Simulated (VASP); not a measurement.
Crystal: ZnS.

```
CELL_PARAMETERS angstrom
0.00000 2.70500 2.70500
2.70500 0.00000 2.70500
2.70500 2.70500 0.00000
ATOMIC_POSITIONS crystal
Zn 0.00000 0.00000 0.00000
S 0.25000 0.25000 0.25000
```

* Program: VASP 6.6.1
* Task: relaxation of cell and atoms
* Functional: LDA
* Potentials or basis: VASP PAW LDA potentials, release 64 (Zn, S)
* Cutoff: 500 eV
* k mesh: 8 × 8 × 8
* Occupations: gaussian, width 0.02 eV
* Spin: no spin polarisation

At the start: pressure -4.6 GPa; volume 19.79 Å³/atom.

How do energy, volume and symmetry change on relaxing?

Over 3 steps the energy falls by 17.5 meV/atom and the volume is 18.63 Å³/atom (-5.9 %); space group F-43m (No. 216, to 0.1 Å) before and after.

Step by step:
```tsv
step	energy change (eV)	largest force (eV/Å)	pressure (GPa)	volume (Å³)
1	0.0000	0.0000	-4.58	39.59
2	-0.0298	0.0000	2.03	36.43
3	-0.0351	0.0000	0.00	37.26
```

Final structure:
```
Zn S
1.0
     0.00000    2.65094    2.65094
     2.65094    0.00000    2.65094
     2.65094    2.65094    0.00000
Zn S
1 1
Direct
  0.00000 0.00000 0.00000
  0.25000 0.25000 0.25000
```

Cost: the LDA cell relaxation behind this (2 atoms in its input) took 40 s of wall time on one MPI rank of Intel Xeon (Emerald Rapids). The command was `mpirun -np 1 vasp_std > vasp.out`. The host was shared with other jobs.
